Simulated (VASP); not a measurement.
Wanted: the native input for a VASP 6.6.1 run.

```yaml
Task: single point
Functional: PBEsol
Potentials_or_basis: VASP PAW PBE potentials, release 64 (Zr_sv, O)
Cutoff: 520 eV
k_mesh: 1 × 1 × 1
Occupations: fermi-dirac, width 0.05 eV
Spin: collinear spin, zero start
Dipole_correction: no
Further_INCAR_settings: LREAL = Auto; ALGO = Normal; EDIFF = 1e-06; NBANDS = 229
```

The structure of Zr16O33 (a cell with a defect) lies in POSCAR:

```
Zr16O33
1.0
   -5.1477000000     -5.2096000000      0.0000000000
    5.1477000000     -5.2096000000      0.0000000000
   -1.7027320000      0.0000000000     10.4955770000
Zr O
16 33
Direct
    0.3568996905      0.6047480367      0.1017476219
    0.8711306149      0.5945865227      0.1432603467
    0.6405554827      0.3712496462      0.3797980807
    0.1329198873      0.4137631594      0.3578936156
    0.3524133754      0.6263757831      0.6126485471
    0.8706621025      0.5791229098      0.6305417987
    0.6715031523      0.3797483833      0.8854205919
    0.1291191740      0.4217100643      0.8541979159
    0.8249352006      0.1243699284      0.1160488842
    0.3692400228      0.0857853150      0.1566659937
    0.1507146397      0.8728380323      0.3895355158
    0.6129353763      0.9079875352      0.3576840035
    0.8298317534      0.1356166495      0.5969752783
    0.3603657225      0.1016467160      0.6556476123
    0.1594816013      0.8906374097      0.9093449555
    0.6406573154      0.9168518984      0.8642974083
    0.2609551566      0.3517406357      0.1718628714
    0.6095822910      0.5102925555      0.0937823618
    0.7189025506      0.6394934874      0.3497473269
    0.3751867758      0.4547809760      0.4127643483
    0.9075089084      0.3465988926      0.2291631989
    0.0837878527      0.6578237873      0.0143679571
    0.0934825264      0.6683034072      0.2534782032
    0.8960764732      0.3448441349      0.4701980653
    0.3175977760      0.3657944230      0.6722736635
    0.6221084486      0.5114526693      0.5922113668
    0.7230591148      0.6479866469      0.8446129260
    0.3876731968      0.4624496533      0.9228268251
    0.9016034508      0.3383957814      0.7315748339
    0.1217880223      0.6383855035      0.5027736922
    0.0855329023      0.6399546591      0.7669421129
    0.9099359507      0.3620618994      0.9819564946
    0.7991601488      0.8721197959      0.1466903630
    0.1118506372      0.0483919917      0.0816534432
    0.2201458425      0.1282302325      0.3367799598
    0.8745266407      0.9855777820      0.4070857657
    0.3843008704      0.8403229011      0.2385957437
    0.5949682828      0.1504824236      0.0088799310
    0.5906723139      0.1588669981      0.2658643732
    0.3907554300      0.8529868919      0.4840038809
    0.8405151627      0.8541063054      0.6963885835
    0.0869822475      0.0339291468      0.5881715698
    0.2224657225      0.1534748488      0.8312263347
    0.8738505366      0.9840272275      0.9229030476
    0.3557092392      0.8443253124      0.7389588967
    0.5748248389      0.1441363097      0.5087381094
    0.5982689055      0.1478344422      0.7618923667
    0.4064082205      0.8642075658      0.9958194771
    0.7367140878      0.8195858201      0.5885240992
```

One way to write it, as run:

INCAR

```
PREC = Accurate ; ENCUT = 520
EDIFF = 1E-6 ; ISMEAR = -1
SIGMA = 0.05 ; LREAL = Auto
LASPH = True ; NELM = 200
ALGO = Normal ; ISIF = 2
LWAVE = False ; LCHARG = False
ISPIN = 2 ; MAGMOM = 0 0 0 0 0 0 0 0 0 0 0 0 0 0 0 0 0 0 0 0 0 0 0 0 0 0 0 0 0 0 0 0 0 0 0 0 0 0 0 0 0 0 0 0 0 0 0 0 0
LORBIT = 11 ; LMAXMIX = 4
GGA = PS ; NBANDS = 229
GGA_COMPAT = False
```

KPOINTS

```
Automatic mesh
0
Gamma
  1 1 1
```

Potentials or basis: VASP PAW PBE potentials, release 64 (Zr_sv, O).

The run is started by

```bash
$ cat potpaw_PBE.64/Zr_sv/POTCAR potpaw_PBE.64/O/POTCAR > POTCAR
$ mpirun -np 1 vasp_gam > vasp.out
```

It gave:

- Pressure: 1.0 GPa
- Largest force: 4.764 eV/Å
- Band gap on the k mesh: 2.87 eV
- Net moment: 0.00 μB per cell
- Valence electrons inside the program's atomic spheres: Zr 9.67, 9.65, 9.74, 9.76, 9.73, 9.62, 9.79, 9.71, 9.68, 9.64, 9.60 (each value once); O 5.05, 5.06, 5.02, 5.10, 5.07, 5.08, 5.03, 5.09, 5.15, 5.00, 4.95 (each value once)

Caveat: the k points lie up to 0.86 Å⁻¹ apart; the PAW data sets were made with another functional, which shifts forces and pressure a little.

It took 8.1 min on 1 thread of Oxide Virtual Turin-like Processor, on a shared host, peak memory 0.67 GiB.
